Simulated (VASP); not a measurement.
# Co3Ni5BRu15 in VASP: further runs, part 2 of 2

VASP 6.6.1.

### Step 3. Single point, PBE

This run uses another cell than the first one, of 12.82 Å³/atom.

Input file INCAR:

```
ALGO = Normal
EDIFF = 1E-7
ENCUT = 520
GGA = PE
ISIF = 2
ISMEAR = 0
LASPH = T
LCHARG = F
LREAL = Auto
LUSENCCL = F
LWAVE = F
NBANDS = 163
NELM = 80
PREC = Accurate
SIGMA = 0.1
```

Input file KPOINTS:

```
k-points
0
Gamma
  4 4 4
```

Input file POSCAR:

```
Co3Ni5BRu15
1.0
    6.5927530000      0.5228280000     -0.0371800000
    0.5545710000      6.9441580000     -0.4866730000
   -0.0183930000     -0.4279740000      6.7936790000
Ru Ni Co B
15 5 3 1
Direct
    0.3708835406      0.3251899574      0.0085746477
    0.6306881832      0.4067990589      0.2888398904
    0.8707990054      0.6564460818      0.2759526077
    0.7375555555      0.2771743338      0.8873067792
    0.6251845405      0.0339109688      0.1283381421
    0.2883039529      0.1216356359      0.3865933506
    0.9091271441      0.8784153831      0.8390519345
    0.1185641080      0.1423127943      0.7483766214
    0.7782520472      0.1426623048      0.5106308691
    0.0219511526      0.2900919861      0.1567984020
    0.0003375260      0.5150727526      0.8815773341
    0.5944335198      0.6478836693      0.0058704472
    0.6836174499      0.6073034974      0.6403137702
    0.5197139893      0.0038868082      0.7344288027
    0.4234949090      0.3623371721      0.6428264562
    0.2950594034      0.7144143327      0.7509490807
    0.0080075634      0.3987474552      0.5227624157
    0.9839879635      0.9656881990      0.2035703140
    0.2219872012      0.6882209410      0.1044644562
    0.1116410822      0.8419755111      0.4902878720
    0.2864326546      0.9818773818      0.0249818375
    0.2595168411      0.4987323767      0.3536741647
    0.4914455278      0.7831515702      0.3672756112
    0.7724920897      0.8509857363      0.5301747284
```

Potentials or basis: VASP PAW PBE potentials, release 64 (Ru_pv, Ni, Co, B).

The run is started by

```
cat potpaw_PBE.64/Ru_pv/POTCAR potpaw_PBE.64/Ni/POTCAR potpaw_PBE.64/Co/POTCAR potpaw_PBE.64/B/POTCAR > POTCAR
mpirun -np 1 vasp_std > vasp.out
```

OUTCAR:

```text
EDIFF = 1E-7
   ENCUT = 520
   GGA = PE
   ISIF = 2
   ISMEAR = 0
   LASPH = T
   LREAL = Auto
   NELM = 80
   PREC = Accurate

 ion  position               nearest neighbor table
   1  0.371  0.325  0.009-   4 2.53  22 2.56  21 2.56  15 2.57  19 2.57  10 2.59   2 2.62   5 2.64
                             8 2.75  14 2.78  11 2.78  12 2.89   6 3.19
   2  0.631  0.407  0.289-  22 2.47   3 2.55   9 2.60   1 2.62  23 2.63  13 2.66   5 2.69  12 2.71
                            10 2.71   4 2.83  15 2.86  17 2.94
   3  0.871  0.656  0.276-  24 2.10  18 2.50  20 2.54   2 2.55  12 2.58  23 2.58  10 2.62  19 2.67
                            17 2.67  22 2.71  11 2.83  13 2.87   5 3.15
   4  0.738  0.277  0.887-   1 2.53  11 2.59  10 2.61   9 2.61  12 2.63  14 2.67   8 2.68  15 2.69
                             5 2.70   7 2.81   2 2.83  13 3.00
   5  0.625  0.034  0.128-  21 2.41  18 2.41   1 2.64   2 2.69   4 2.70   7 2.73  14 2.75  12 2.75
                            23 2.79   6 2.80   9 2.83   3 3.15
   6  0.288  0.122  0.387-  15 2.52  23 2.52  21 2.53  17 2.54  10 2.59  20 2.60  22 2.65  18 2.66
                             8 2.70   5 2.80  14 2.94   1 3.19   9 3.36
   7  0.909  0.878  0.839-  24 2.27  18 2.54  11 2.57   8 2.61  16 2.67  14 2.70  20 2.70   5 2.73
                            13 2.79   4 2.81  21 2.93  19 3.00   9 3.11  12 3.13
   8  0.119  0.142  0.748-  21 2.48  17 2.53  20 2.56   7 2.61  11 2.64  14 2.67   4 2.68   6 2.70
[... 4112 lines left out ...]

 [... further k-points ...]

 [bands above 157 left out]

------------------------ aborting loop because EDIFF is reached ----------------------------------------

  FORCE on cell =-STRESS in cart. coord.  units (eV):
  Direction    XX          YY          ZZ          XY          YZ          ZX
  --------------------------------------------------------------------------------------
  -------------------------------------------------------------------------------------
  Total       -0.4021898     -0.3423448     -0.0172746      0.1778767      0.2015584      0.2921265
  in kB       -2.0942621     -1.7826406     -0.0899514      0.9262303      1.0495445      1.5211462
  external PRESSURE =      -1.3222847 kB  Pullay stress =       0.0000000 kB

 VOLUME and BASIS-vectors are now :
 -----------------------------------------------------------------------------
  energy-cutoff  :      520.00
  volume of cell :      307.69
      direct lattice vectors                 reciprocal lattice vectors
     6.592753000  0.522828000 -0.037180000     0.152648441 -0.012215705 -0.000356264
     0.554571000  6.944158000 -0.486673000    -0.011492204  0.145564209  0.009138836
    -0.018393000 -0.427974000  6.793679000     0.000012147  0.010360806  0.147848372

 POSITION                                       TOTAL-FORCE (eV/Angst)
 -----------------------------------------------------------------------------------
      2.62533      2.44841     -0.11380        -0.142775      0.089146      0.040855
      4.37826      3.03100      1.74086        -0.099691     -0.005393     -0.013091
      6.09993      4.89564      1.52288         0.025333     -0.074386      0.027523
      4.99991      1.93061      5.86576         0.053711     -0.141093     -0.080877
      4.13813      0.50742      0.83214         0.029643     -0.000920      0.130252
      1.96106      0.82994      2.55648         0.111744     -0.021140     -0.071480
[... 16 lines left out ...]
      3.66754      5.53809      2.09574         0.014616     -0.002875      0.031093
      5.55503      6.08636      3.15896        -0.011377      0.033386     -0.020819
 -----------------------------------------------------------------------------------
    total drift:                                0.000013     -0.011486     -0.003370

  FREE ENERGIE OF THE ION-ELECTRON SYSTEM (eV)
  ---------------------------------------------------
  free  energy   TOTEN  =      -187.7277081393 eV

  energy  without entropy=     -187.5740324359  energy(sigma->0) =     -187.65087029
```

OSZICAR:

```text
N       E                     dE             d eps       ncg     rms          rms(c)
DAV:   1     0.429039185663E+04    0.42904E+04   -0.15061E+05 12000   0.219E+03
DAV:   2     0.285463638695E+03   -0.40049E+04   -0.39157E+04 11736   0.676E+02
DAV:   3    -0.139038359055E+03   -0.42450E+03   -0.38570E+03 11867   0.225E+02
DAV:   4    -0.204727781770E+03   -0.65689E+02   -0.61430E+02 18016   0.669E+01
[... 25 lines left out ...]
DAV:  30    -0.187727713097E+03    0.44901E-06   -0.99463E-06 17760   0.182E-02    0.294E-02
DAV:  31    -0.187727709152E+03    0.39457E-05   -0.63981E-06 19392   0.169E-02    0.141E-02
DAV:  32    -0.187727708390E+03    0.76123E-06   -0.24026E-06 16088   0.825E-03    0.694E-03
DAV:  33    -0.187727708178E+03    0.21262E-06   -0.67692E-07 13000   0.463E-03    0.386E-03
DAV:  34    -0.187727708139E+03    0.38543E-07   -0.10666E-07  7080   0.289E-03
   1 F= -.18772771E+03 E0= -.18765087E+03  d E =-.153676E+00
```

Wall time 28 min (1 × NVIDIA H100 80GB with 1 thread of AMD EPYC 7R13 (Zen 3), shared host); peak memory 2.1 GiB.

What came out:

```
Free energy            : -187.7277 eV
Pressure               : -0.1 GPa
Largest force          : 0.173 eV/Å
Band gap on the k mesh : zero (bands 145 and 146 overlap by 0.08 eV)
```

Forces in eV/Å, atoms in the order of the input:
```
Ru  -0.143  0.089  0.041
Ru  -0.100 -0.005 -0.013
Ru   0.025 -0.074  0.028
Ru   0.054 -0.141 -0.081
Ru   0.030 -0.001  0.130
Ru   0.112 -0.021 -0.071
Ru  -0.086 -0.026  0.037
Ru   0.054  0.029  0.070
Ru   0.004 -0.007  0.014
Ru  -0.010  0.081 -0.021
Ru   0.001  0.130  0.014
Ru   0.034  0.050  0.012
Ru  -0.016 -0.005 -0.080
Ru   0.010 -0.097 -0.008
Ru  -0.108 -0.118  0.021
Ni   0.046 -0.042 -0.031
Ni   0.035  0.065  0.051
Ni  -0.017 -0.009 -0.076
Ni   0.056  0.058  0.052
Ni  -0.003 -0.009 -0.021
Co  -0.023  0.100 -0.042
Co   0.042 -0.076 -0.034
Co   0.015 -0.003  0.031
B   -0.011  0.033 -0.021
```

Levels at points of the mesh, in eV from the Fermi level:
```csv
k point,band 143,band 144,band 145,band 146,band 147,band 148
"(0.00, 0.00, 0.00)",-0.12,-0.08,0.06,0.13,0.16,0.17
"(0.50, 0.00, 0.00)",-0.13,-0.04,0.00,0.10,0.17,0.18
"(0.00, 0.50, 0.00)",-0.14,-0.10,-0.06,0.02,0.07,0.16
"(0.50, 0.50, 0.00)",-0.14,-0.06,-0.02,0.01,0.08,0.14
"(0.00, 0.00, 0.50)",-0.14,-0.06,-0.04,-0.02,0.05,0.12
"(0.50, 0.00, 0.50)",-0.18,-0.11,-0.07,0.07,0.16,0.19
"(0.00, 0.50, 0.50)",-0.15,-0.13,-0.05,0.00,0.04,0.13
"(0.50, 0.50, 0.50)",-0.18,-0.11,-0.05,0.02,0.05,0.10
```

Caveat: the run has no spin polarisation. Spin polarisation is off, so any magnetic state and its effect on volume and gap are missing.
